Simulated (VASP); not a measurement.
# PtSeS3 (Fm-3m) in VASP: single point with PBE

Aim: the single point of PtSeS3 with PBE.

Everything below comes from runs of VASP 6.6.1. Logs are shortened: lines on timing, memory, paths and dates and some standing lists are left out, and cuts for length are marked.

**1. The cell of the first run**

The structure is cubic, space group Fm-3m (No. 225). Conventional cell: a = 9.433 Å, b = 9.433 Å, c = 9.433 Å, α = 90.00°, β = 90.00°, γ = 90.00°. Pt (site symmetry m-3m) has 6 S at 2.30 Å within 3.0 Å. Pt (site symmetry m-3m) has 6 S at 2.42 Å within 3.2 Å. Se (site symmetry -43m) has 12 S at 3.34 Å and 8 Pt at 4.08 Å within 4.4 Å. Within 3.0 Å of S (site symmetry 4mm) lie 2 Pt at 2.30 to 2.42 Å.

The cell was generated, and may not be a known phase.

**2. Single point, PBE, collinear spin**

INCAR reads:

```
SYSTEM = PtSeS3
PREC = Accurate
ENCUT = 500
EDIFF = 1E-6
ISMEAR = 0
SIGMA = 0.1
LREAL = .False.
LASPH = .True.
NELM = 200
ALGO = Normal
ISIF = 2
LWAVE = .False.
LCHARG = .False.
ISPIN = 2
MAGMOM = 1 1 0 0 0 0 0 0 0 0
LORBIT = 11
LMAXMIX = 4
GGA = PE
NBANDS = 49
GGA_COMPAT = .False.
```

KPOINTS reads:

```
Automatic mesh
0
Gamma
  4 4 4
  0 0 0
```

POSCAR reads:

```
PtSeS3
1.0
    0.0000000000      4.7166180100      4.7166180100
    4.7166180100      0.0000000000      4.7166180100
    4.7166180100      4.7166180100      0.0000000000
Pt Se S
2 2 6
Direct
    0.5000000000      0.5000000000      0.5000000000
    0.0000000000      0.0000000000      0.0000000000
    0.7500000000      0.7500000000      0.7500000000
    0.2500000000      0.2500000000      0.2500000000
    0.7437000300      0.7437000300      0.2562999700
    0.2562999700      0.2562999700      0.7437000300
    0.2562999700      0.7437000300      0.7437000300
    0.7437000300      0.2562999700      0.2562999700
    0.7437000300      0.2562999700      0.7437000300
    0.2562999700      0.7437000300      0.2562999700
```

Potentials or basis: VASP PAW PBE potentials, release 64 (Pt, Se, S).

Started as:

```console
> cat potpaw_PBE.64/Pt/POTCAR potpaw_PBE.64/Se/POTCAR potpaw_PBE.64/S/POTCAR > POTCAR
> mpirun -np 1 vasp_std > vasp.out
```

OUTCAR:

```text
SYSTEM = PtSeS3
   PREC = Accurate
   ENCUT = 500
   EDIFF = 1E-6
   ISMEAR = 0
   LREAL = .False.
   LASPH = .True.
   NELM = 200
   ISIF = 2
   ISPIN = 2
   LORBIT = 11
   GGA = PE

 ion  position               nearest neighbor table
   1  0.500  0.500  0.500-   5 2.30   6 2.30   7 2.30   8 2.30   9 2.30  10 2.30
   2  0.000  0.000  0.000-   5 2.42   6 2.42   7 2.42   8 2.42   9 2.42  10 2.42
   3  0.750  0.750  0.750-
   4  0.250  0.250  0.250-
   5  0.744  0.744  0.256-   1 2.30   2 2.42
   6  0.256  0.256  0.744-   1 2.30   2 2.42
   7  0.256  0.744  0.744-   1 2.30   2 2.42
   8  0.744  0.256  0.256-   1 2.30   2 2.42
   9  0.744  0.256  0.744-   1 2.30   2 2.42
  10  0.256  0.744  0.256-   1 2.30   2 2.42

  LATTYP: Found a face centered cubic cell.
 ALAT       =     9.4332360200

  Lattice vectors:

 A1 = (   0.0000000000,   4.7166180100,   4.7166180100)
 A2 = (   4.7166180100,   0.0000000000,   4.7166180100)
 A3 = (   4.7166180100,   4.7166180100,   0.0000000000)

Analysis of symmetry for initial positions (statically):
=====================================================================
 Subroutine PRICEL returns:
 Original cell was already a primitive cell.

 Routine SETGRP: Setting up the symmetry group for a
 face centered cubic supercell.

 Subroutine GETGRP returns: Found 48 space group operations
 (whereof 48 operations were pure point group operations)
 out of a pool of 48 trial point group operations.

The static configuration has the point symmetry O_h .

Analysis of symmetry for dynamics (positions and initial velocities):
=====================================================================
 Subroutine PRICEL returns:
 Original cell was already a primitive cell.

 Routine SETGRP: Setting up the symmetry group for a
 face centered cubic supercell.

 Subroutine GETGRP returns: Found 48 space group operations
 (whereof 48 operations were pure point group operations)
 out of a pool of 48 trial point group operations.

The dynamic configuration has the point symmetry O_h .

Analysis of structural, dynamic, and magnetic symmetry:
=====================================================================
 Subroutine PRICEL returns:
 Original cell was already a primitive cell.

 Routine SETGRP: Setting up the symmetry group for a
 face centered cubic supercell.

 Subroutine GETGRP returns: Found 48 space group operations
 (whereof 48 operations were pure point group operations)
 out of a pool of 48 trial point group operations.

[... 149 lines left out ...]

 val. band max:        4.3156887424   @ k =   0.5000   0.2500   0.0000
 cond. band min:       4.3516964697   @ k =   0.5000   0.2500   0.0000
 fundamental gap:      0.0360077273
 Fermi energy:         4.3497671849

 spin component 1

 k-point     1 :       0.0000    0.0000    0.0000
  band No.  band energies     occupation
      1      -9.9104      1.00000
      2      -7.9636      1.00000
      3      -7.9636      1.00000
      4      -7.8028      1.00000
      5      -7.8028      1.00000
      6      -7.8028      1.00000
[... 381 lines left out ...]
     45      12.8094      0.00000
     46      12.8094      0.00000
 Fermi energy:         4.3497671849

 spin component 2

 k-point     1 :       0.0000    0.0000    0.0000
  band No.  band energies     occupation
      1      -9.8899      1.00000
      2      -7.9358      1.00000
      3      -7.9358      1.00000
      4      -7.7719      1.00000
      5      -7.7719      1.00000
      6      -7.7719      1.00000
[... 381 lines left out ...]
     45      12.8238      0.00000
     46      12.8238      0.00000
 [bands above 46 left out]

------------------------ aborting loop because EDIFF is reached ----------------------------------------

  FORCE on cell =-STRESS in cart. coord.  units (eV):
  Direction    XX          YY          ZZ          XY          YZ          ZX
  --------------------------------------------------------------------------------------
  -------------------------------------------------------------------------------------
  Total       -1.0321807     -1.0321807     -1.0321807      0.0000000     -0.0000000     -0.0000000
  in kB       -7.8803263     -7.8803263     -7.8803263      0.0000000     -0.0000000     -0.0000000
  external PRESSURE =      -7.8803263 kB  Pullay stress =       0.0000000 kB

 VOLUME and BASIS-vectors are now :
 -----------------------------------------------------------------------------
  energy-cutoff  :      500.00
  volume of cell :      209.86
      direct lattice vectors                 reciprocal lattice vectors
     0.000000000  4.716618010  4.716618010    -0.106008161  0.106008161  0.106008161
     4.716618010  0.000000000  4.716618010     0.106008161 -0.106008161  0.106008161
     4.716618010  4.716618010  0.000000000     0.106008161  0.106008161 -0.106008161

 POSITION                                       TOTAL-FORCE (eV/Angst)
 -----------------------------------------------------------------------------------
      4.71662      4.71662      4.71662         0.000000     -0.000000     -0.000000
      0.00000      0.00000      0.00000         0.000000     -0.000000     -0.000000
      7.07493      7.07493      7.07493         0.000000     -0.000000     -0.000000
      2.35831      2.35831      2.35831        -0.000000     -0.000000     -0.000000
      4.71662      4.71662      7.01550         0.000000     -0.000000      1.194281
      4.71662      4.71662      2.41774         0.000000     -0.000000     -1.194281
      7.01550      4.71662      4.71662         1.194281     -0.000000     -0.000000
      2.41774      4.71662      4.71662        -1.194281     -0.000000     -0.000000
      4.71662      7.01550      4.71662         0.000000      1.194281     -0.000000
      4.71662      2.41774      4.71662         0.000000     -1.194281     -0.000000
 -----------------------------------------------------------------------------------
    total drift:                                0.000000     -0.000000     -0.000000

  FREE ENERGIE OF THE ION-ELECTRON SYSTEM (eV)
  ---------------------------------------------------
  free  energy   TOTEN  =       -36.5568943744 eV

  energy  without entropy=      -36.4910950342  energy(sigma->0) =      -36.52399470

 total charge

# of ion       s       p       d       tot
------------------------------------------
    1        0.723   0.820   8.122   9.665
    2        0.611   0.569   8.083   9.262
    3        1.532   1.941   0.016   3.489
    4        1.532   1.941   0.016   3.489
    5        1.380   2.199   0.000   3.579
    6        1.380   2.199   0.000   3.579
    7        1.380   2.199   0.000   3.579
    8        1.380   2.199   0.000   3.579
    9        1.380   2.199   0.000   3.579
   10        1.380   2.199   0.000   3.579
--------------------------------------------------
tot         12.677  18.463  16.237  47.377

 magnetization (x)

# of ion       s       p       d       tot
------------------------------------------
    1       -0.000  -0.000   0.009   0.008
    2       -0.000  -0.000   0.010   0.009
    3       -0.000  -0.008   0.000  -0.008
    4       -0.000  -0.008   0.000  -0.008
    5        0.001   0.021   0.000   0.022
    6        0.001   0.021   0.000   0.022
    7        0.001   0.021   0.000   0.022
    8        0.001   0.021   0.000   0.022
    9        0.001   0.021   0.000   0.022
   10        0.001   0.021   0.000   0.022
--------------------------------------------------
tot          0.004   0.111   0.019   0.133
```

It took 5.8 min on 1 thread of Oxide Virtual Turin-like, shared host; peak memory 0.47 GiB.

Results:

```
Free energy                                           : -36.5569 eV
Pressure                                              : -0.8 GPa
Largest force                                         : 1.194 eV/Å
Net moment                                            : 0.19 μB per cell
Site moments                                          : Pt +0.01; Se -0.01; S +0.02 μB
Valence electrons inside the program's atomic spheres : Pt 9.66, 9.26; Se 3.49; S 3.58
```

Forces on the atoms (eV/Å):
```
Pt   0.000  0.000  0.000
Pt   0.000  0.000  0.000
Se   0.000  0.000  0.000
Se   0.000  0.000  0.000
S    0.000  0.000  1.194
S    0.000  0.000 -1.194
S    1.194  0.000  0.000
S   -1.194  0.000  0.000
S    0.000  1.194  0.000
S    0.000 -1.194  0.000
```

Caveat: spin-orbit coupling is left out, which moves the levels of the heavy elements; forces of over 1 eV/Å act on the atoms, so gaps and moduli don't describe the material at rest.
